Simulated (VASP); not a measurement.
# CdF2 (I4/mmm) in VASP: a series of runs

CdF2 is run at these levels: r2SCAN; tasks: single point.

All numbers are computed with VASP 6.6.1; they aren't measurements. Logs are shortened: lines on timing, memory, paths and dates and some standing lists are left out, and cuts for length are marked.

## (1) The cell of the first run

It takes space group I4/mmm (No. 139, tetragonal). Conventional cell: a = 3.794 Å, b = 3.794 Å, c = 5.512 Å, α = 90.00°, β = 90.00°, γ = 90.00°. Cd (site symmetry 4/mmm) has 8 F at 2.34 Å within 3.1 Å. Within 3.1 Å of F (site symmetry -4m2) lie 4 Cd at 2.34 Å and 6 F at 2.68 to 2.76 Å.

## (2) Single point, r2SCAN (uniaxial x strain +2.7%)

File POSCAR:

```
CdF2
1.0
    0.0000000000      2.6825809990      2.6825809990
    2.7558154603      0.0000000000      2.6825809990
    2.7558154603      2.6825809990      0.0000000000
Cd F
1 2
Direct
    0.0000000000      0.0000000000      0.0000000000
    0.2500000000      0.2500000000      0.2500000000
    0.7500000000      0.7500000000      0.7500000000
```

File INCAR.step1:

```
PREC = Accurate
ENCUT = 770
ISMEAR = 0
SIGMA = 0.01
LREAL = F
LASPH = T
NELM = 120
NBANDS = 24
GGA = PE
ALGO = Normal
EDIFF = 1E-5
LWAVE = T
LCHARG = F
GGA_COMPAT = F
```

File INCAR.step2:

```
PREC = Accurate
ENCUT = 770
EDIFF = 1E-6
ISMEAR = 0
SIGMA = 0.01
LREAL = F
LASPH = T
NELM = 120
ALGO = Normal
ISIF = 2
LWAVE = F
LCHARG = F
METAGGA = R2SCAN
LMIXTAU = T
NBANDS = 24
ISTART = 1
GGA_COMPAT = F
```

File KPOINTS:

```
Automatic mesh
0
Gamma
  8 8 8
```

Potentials or basis: VASP PAW PBE potentials, release 64 (Cd_sv_GW, F).

Started as:

```sh
$ cat potpaw_PBE.64/Cd_sv_GW/POTCAR potpaw_PBE.64/F/POTCAR > POTCAR
$ cp INCAR.step1 INCAR
$ mpirun -np 1 vasp_std > vasp.out
$ cp INCAR.step2 INCAR
$ mpirun -np 1 vasp_std > vasp.out
```

OUTCAR:

```text
PREC = Accurate
   ENCUT = 770
   EDIFF = 1E-6
   ISMEAR = 0
   LREAL = F
   LASPH = T
   NELM = 120
   ISIF = 2
   METAGGA = R2SCAN
   ISTART = 1

 ion  position               nearest neighbor table
   1  0.000  0.000  0.000-
   2  0.250  0.250  0.250-
   3  0.750  0.750  0.750-

  LATTYP: Found a body centered tetragonal cell.
 ALAT       =     3.7937424310
 C/A-ratio  =     1.4528215926

  Lattice vectors:

 A1 = (   2.7558154603,   0.0000000000,   2.6825809990)
 A2 = (   2.7558154603,   0.0000000000,  -2.6825809990)
 A3 = (  -2.7558154603,   2.6825809990,   0.0000000000)

Analysis of symmetry for initial positions (statically):
=====================================================================
 Subroutine PRICEL returns:
 Original cell was already a primitive cell.

 Routine SETGRP: Setting up the symmetry group for a
 body centered tetragonal supercell.

 Subroutine GETGRP returns: Found 16 space group operations
 (whereof 16 operations were pure point group operations)
 out of a pool of 16 trial point group operations.

The static configuration has the point symmetry D_4h.

Analysis of symmetry for dynamics (positions and initial velocities):
=====================================================================
 Subroutine PRICEL returns:
 Original cell was already a primitive cell.

 Routine SETGRP: Setting up the symmetry group for a
 body centered tetragonal supercell.

 Subroutine GETGRP returns: Found 16 space group operations
 (whereof 16 operations were pure point group operations)
 out of a pool of 16 trial point group operations.

The dynamic configuration has the point symmetry D_4h.

 Subroutine INISYM returns: Found 16 space group operations
 (whereof 16 operations are pure point group operations),
 and found     1 'primitive' translations

----------------------------------------------------------------------------------------

                                     Primitive cell

  volume of cell :      39.6630

  direct lattice vectors                    reciprocal lattice vectors
     0.000000000  2.682580999  2.682580999    -0.181434500  0.186387662  0.186387662
     2.755815460  0.000000000  2.682580999     0.181434500 -0.186387662  0.186387662
     2.755815460  2.682580999  0.000000000     0.181434500  0.186387662 -0.186387662

  length of vectors
     3.793742431  3.845875670  3.845875670     0.319998748  0.319998748  0.319998748

  position of ions in fractional coordinates (direct lattice)
     0.000000000  0.000000000  0.000000000
     0.250000000  0.250000000  0.250000000
     0.750000000  0.750000000  0.750000000

  ion indices of the primitive-cell ions
   primitive index   ion index
                 1           1
                 2           2
                 3           3

----------------------------------------------------------------------------------------

 KPOINTS: Automatic mesh

Automatic generation of k-mesh.
 Grid dimensions read from file:
 generate k-points for:    8    8    8

 Generating k-lattice:

  Cartesian coordinates                     Fractional coordinates (reciprocal lattice)
    -0.022679312  0.023298458  0.023298458     0.125000000  0.000000000  0.000000000
     0.022679312 -0.023298458  0.023298458     0.000000000  0.125000000  0.000000000
     0.022679312  0.023298458 -0.023298458     0.000000000  0.000000000  0.125000000

  Length of vectors
     0.039999843  0.039999843  0.039999843

  Shift w.r.t. Gamma in fractional coordinates (k-lattice)
     0.000000000  0.000000000  0.000000000

 Subroutine IBZKPT returns following result:
 ===========================================

 Found     59 irreducible k-points:

 Following reciprocal coordinates:
            Coordinates               Weight
  0.000000  0.000000  0.000000      1.000000
  0.125000  0.000000  0.000000      8.000000
  0.250000  0.000000  0.000000      8.000000
  0.375000  0.000000  0.000000      8.000000
  0.500000  0.000000  0.000000      4.000000
  0.125000  0.125000  0.000000      4.000000
[... 16 lines left out ...]
  0.250000  0.125000  0.125000      4.000000
  0.375000  0.125000  0.125000      8.000000
 [... further k-points ...]
   k-points           NKPTS =     59   k-points in BZ     NKDIM =     59   number of bands    NBANDS=     24
   number of dos      NEDOS =    301   number of ions     NIONS =      3
   total plane-waves  NPLWV =  46656
   dimension x,y,z NGX =    36 NGY =   36 NGZ =   36
   dimension x,y,z NGXF=    72 NGYF=   72 NGZF=   72
   ions per type =               1   2
   NGX,Y,Z   is equivalent  to a cutoff of  15.78, 15.56, 15.56 a.u.
   NGXF,Y,Z  is equivalent  to a cutoff of  31.55, 31.12, 31.12 a.u.
 SYSTEM =  unknown system
   PREC   = accura    normal or accurate (medium, high low for compatibility)
   ISTART =      1    job   : 0-new  1-cont  2-samecut
   ICHARG =      0    charge: 1-file 2-atom 10-const
   ISPIN  =      1    spin polarized calculation?
   LNONCOLLINEAR =      F non collinear calculations
   LSORBIT =      F    spin-orbit coupling
   LASPH  =      T    aspherical Exc in radial PAW
   ENCUT  =  770.0 eV  56.59 Ry    7.52 a.u.   8.58  8.70  8.70*2*pi/ulx,y,z
   NELM   =    120;   NELMIN=  2; NELMDL=  0     # of ELM steps
   EDIFF  = 0.1E-05   stopping-criterion for ELM
   LREAL  =      F    real-space projection
[... 7 lines left out ...]
   TEBEG  =    0.0;   TEEND  =   0.0 temperature during run
   PSTRESS=    0.0 pullay stress
   NELECT =      34.0000    total number of electrons
   NUPDOWN=      -1.0000    fix difference up-down
   EMIN   =  10.00;   EMAX   =-10.00  energy-range for DOS
   EFERMI =   0.00;   METHOD = LEGACY
   ISMEAR =     0;   SIGMA  =   0.01  broadening in eV -4-tet -1-fermi 0-gaus
   EFERMI_NEDOS =   21; number of points for ismear=-14 and -15
   IALGO  =     38    algorithm
   IMIX   =      4    mixing-type and parameters
     AMIX     =   0.40;   BMIX     =  1.00
     AMIX_MAG =   1.60;   BMIX_MAG =  1.00
  volume/ion in A,a.u.               =      13.22        89.22
  Fermi-wavevector in a.u.,A,eV,Ry     =   1.555151  2.938809 32.905612  2.418494
  Thomas-Fermi vector in A             =   2.659134
   LORBIT       =      0    0 simple, 1 ext, 2 COOP (PROOUT), +10 PAW based schemes
   METAGGA = R2SCAN    functional components
   LHFCALC =     F    Hartree Fock is set to
   AEXX    =    0.0000 exact exchange contribution
   IVDW    =     0    specifies the selected vdW correction
   LEPSILON=     F    determine dielectric tensor
   LRPA    =     F    only Hartree local field effects (RPA)
 non-spin polarized calculation
 Gauss-broadening in eV      SIGMA  =   0.01
  energy-cutoff  :      770.00
  volume of cell :       39.66
 maximum number of plane-waves:      1956
 NGX is ok and might be reduce to    36

 number of electron      33.9999997 magnetization

 Free energy of the ion-electron system (eV)
  ---------------------------------------------------
  ext. energy  EPLUGINS =         0.00000000
  ---------------------------------------------------
  free energy    TOTEN  =       -33.83606696 eV

  energy without entropy =      -33.83606696  energy(sigma->0) =      -33.83606696

 E-fermi :   0.1125     XC(G=0): -11.1228

 val. band max:       -0.0318058570   @ k =   0.5000  -0.2500   0.2500
 cond. band min:       3.6713774085   @ k =   0.0000   0.0000   0.0000
 fundamental gap:      3.7031832655
 Fermi energy:         0.1125016529

 k-point     1 :       0.0000    0.0000    0.0000
  band No.  band energies     occupation
      1    -101.0748      2.00000
      2     -61.2757      2.00000
      3     -61.2757      2.00000
      4     -61.2644      2.00000
      5     -21.9008      2.00000
      6     -20.8754      2.00000
[... 16 lines left out ...]
     23      20.4204      0.00000
     24      21.0608      0.00000

 k-point     2 :       0.1250    0.0000    0.0000
  band No.  band energies     occupation
      1    -101.0748      2.00000
      2     -61.2760      2.00000
      3     -61.2758      2.00000
      4     -61.2645      2.00000
      5     -21.8549      2.00000
      6     -20.9161      2.00000
[... 16 lines left out ...]
     23      20.0007      0.00000
     24      20.5955      0.00000

 k-point     3 :       0.2500    0.0000    0.0000
  band No.  band energies     occupation
      1    -101.0748      2.00000
      2     -61.2766      2.00000
      3     -61.2759      2.00000
      4     -61.2648      2.00000
      5     -21.7300      2.00000
      6     -21.0268      2.00000
[... 16 lines left out ...]
     23      19.8191      0.00000
     24      20.0233      0.00000

 k-point     4 :       0.3750    0.0000    0.0000
  band No.  band energies     occupation
      1    -101.0748      2.00000
      2     -61.2772      2.00000
      3     -61.2760      2.00000
      4     -61.2651      2.00000
      5     -21.5579      2.00000
      6     -21.1825      2.00000
[... 16 lines left out ...]
     23      19.2197      0.00000
     24      19.5798      0.00000

 k-point     5 :       0.5000    0.0000    0.0000
  band No.  band energies     occupation
      1    -101.0747      2.00000
      2     -61.2775      2.00000
      3     -61.2761      2.00000
      4     -61.2653      2.00000
      5     -21.3986      2.00000
      6     -21.3344      2.00000
[... 451 lines left out ...]
 k-point    22 :       0.0000    0.1250    0.1250
  band No.  band energies     occupation
      1    -101.0748      2.00000
      2     -61.2758      2.00000
      3     -61.2758      2.00000
      4     -61.2647      2.00000
      5     -21.8463      2.00000
      6     -20.9217      2.00000
[... 16 lines left out ...]
     23      19.9263      0.00000
     24      21.1679      0.00000

 k-point    23 :       0.2500    0.1250    0.1250
  band No.  band energies     occupation
      1    -101.0748      2.00000
      2     -61.2765      2.00000
      3     -61.2758      2.00000
      4     -61.2646      2.00000
      5     -21.7786      2.00000
      6     -20.9843      2.00000
[... 16 lines left out ...]
     23      19.6913      0.00000
     24      20.7567      0.00000

 k-point    24 :       0.3750    0.1250    0.1250
  band No.  band energies     occupation
      1    -101.0748      2.00000
      2     -61.2771      2.00000
      3     -61.2759      2.00000
      4     -61.2650      2.00000
      5     -21.6377      2.00000
      6     -21.1085      2.00000
[... 16 lines left out ...]
     23      19.0382      0.00000
     24      21.4845      0.00000

 [... further k-points ...]

------------------------ aborting loop because EDIFF is reached ----------------------------------------

  FORCE on cell =-STRESS in cart. coord.  units (eV):
  Direction    XX          YY          ZZ          XY          YZ          ZX
  --------------------------------------------------------------------------------------
  -------------------------------------------------------------------------------------
  Total       -0.9949204     -0.2248211     -0.2248211     -0.0000000      0.0000000     -0.0000000
  in kB      -40.1895479     -9.0815899     -9.0815899     -0.0000000      0.0000000     -0.0000000
  external PRESSURE =     -19.4509092 kB  Pullay stress =       0.0000000 kB

 VOLUME and BASIS-vectors are now :
 -----------------------------------------------------------------------------
  energy-cutoff  :      770.00
  volume of cell :       39.66
      direct lattice vectors                 reciprocal lattice vectors
     0.000000000  2.682580999  2.682580999    -0.181434500  0.186387662  0.186387662
     2.755815460  0.000000000  2.682580999     0.181434500 -0.186387662  0.186387662
     2.755815460  2.682580999  0.000000000     0.181434500  0.186387662 -0.186387662

 POSITION                                       TOTAL-FORCE (eV/Angst)
 -----------------------------------------------------------------------------------
      0.00000      0.00000      0.00000        -0.000000     -0.000000      0.000000
      1.37791      1.34129      1.34129         0.000000      0.000000      0.000000
      4.13372      4.02387      4.02387        -0.000000     -0.000000     -0.000000
 -----------------------------------------------------------------------------------
    total drift:                               -0.000000      0.000000      0.000000

  FREE ENERGIE OF THE ION-ELECTRON SYSTEM (eV)
  ---------------------------------------------------
  free  energy   TOTEN  =       -33.8360669606 eV

  energy  without entropy=      -33.8360669606  energy(sigma->0) =      -33.83606696
```

Wall time 6.5 min (1 thread of Intel Xeon Platinum 8259CL at 2.50GHz (Skylake/Cascade Lake), shared host); peak memory 0.3 GiB.

What came out:

- Free energy: -33.8361 eV
- Pressure: -1.9 GPa
- Band gap on the k mesh: 3.70 eV (least direct gap 4.21 eV)

Levels at points of the mesh, in eV from the valence-band top:
| k point | band 15 | band 16 | band 17 | band 18 | band 19 | band 20 |
| --- | --- | --- | --- | --- | --- | --- |
| (0.00, 0.00, 0.00) | -0.59 | -0.59 | -0.51 | 3.70 | 13.49 | 13.49 |
| (0.50, 0.00, 0.00) | -1.78 | -0.45 | -0.44 | 7.87 | 9.61 | 15.36 |
| (0.50, 0.50, 0.00) | -0.46 | -0.17 | -0.08 | 8.74 | 10.43 | 12.15 |
| (0.00, 0.50, 0.50) | -0.62 | -0.09 | -0.09 | 8.77 | 10.52 | 12.16 |

Caveat: the cell differs from its parent crystal (uniaxial x strain +2.7%); the PAW data sets were made with another functional, which shifts forces and pressure a little. A k mesh can miss the band edges.

## (3) Single point, r2SCAN (uniaxial y strain -2.2%)

File POSCAR:

```
CdF2
1.0
    0.0000000000      2.6241007332      2.6825809990
    2.6825809990      0.0000000000      2.6825809990
    2.6825809990      2.6241007332      0.0000000000
Cd F
1 2
Direct
    0.0000000000      0.0000000000      0.0000000000
    0.2500000000      0.2500000000      0.2500000000
    0.7500000000      0.7500000000      0.7500000000
```

INCAR.step1 is that of step 2.

INCAR.step2 is that of step 2.

File KPOINTS:

```
regular mesh
0
Gamma
  8 8 8
```

Potentials or basis: VASP PAW PBE potentials, release 64 (Cd_sv_GW, F).

Started as:

```sh
$ cat potpaw_PBE.64/Cd_sv_GW/POTCAR potpaw_PBE.64/F/POTCAR > POTCAR
$ cp INCAR.step1 INCAR
$ mpirun -np 1 vasp_std > vasp.out
$ cp INCAR.step2 INCAR
$ mpirun -np 1 vasp_std > vasp.out
```

It took 4.8 min on 1 thread of AMD EPYC 9R45 (Zen 5), shared host; peak memory 0.26 GiB.

Results (log left out):

- Free energy: -33.8234 eV
- Pressure: 3.9 GPa
- Band gap on the k mesh: 3.90 eV (least direct gap 4.36 eV)

Stress tensor (GPa, compression positive):
```
2.97 0.00 0.00
0.00 5.64 0.00
0.00 0.00 2.97
```

Levels at points of the mesh, in eV from the valence-band top:
```
           k point  band 13  band 14  band 15  band 16  band 17  band 18  band 19  band 20  band 21  band 22
(0.00, 0.00, 0.00)    -1.16    -0.96    -0.53    -0.46    -0.46     3.90    13.74    13.79    13.79    18.27
(0.50, 0.00, 0.00)    -2.46    -2.02    -1.97    -0.40    -0.39     8.28     9.79    15.83    16.02    19.11
(0.50, 0.50, 0.00)    -3.13    -3.12    -0.65    -0.14    -0.06     9.21    10.78    12.27    15.51    15.79
(0.50, 0.00, 0.50)    -3.19    -3.07    -0.52    -0.13    -0.13     9.16    10.73    12.29    15.55    15.55
```

Caveat: the cell differs from its parent crystal (uniaxial y strain -2.2%); the cell stands under pressure; the PAW data sets were made with another functional, which shifts forces and pressure a little. A k mesh can miss the band edges.
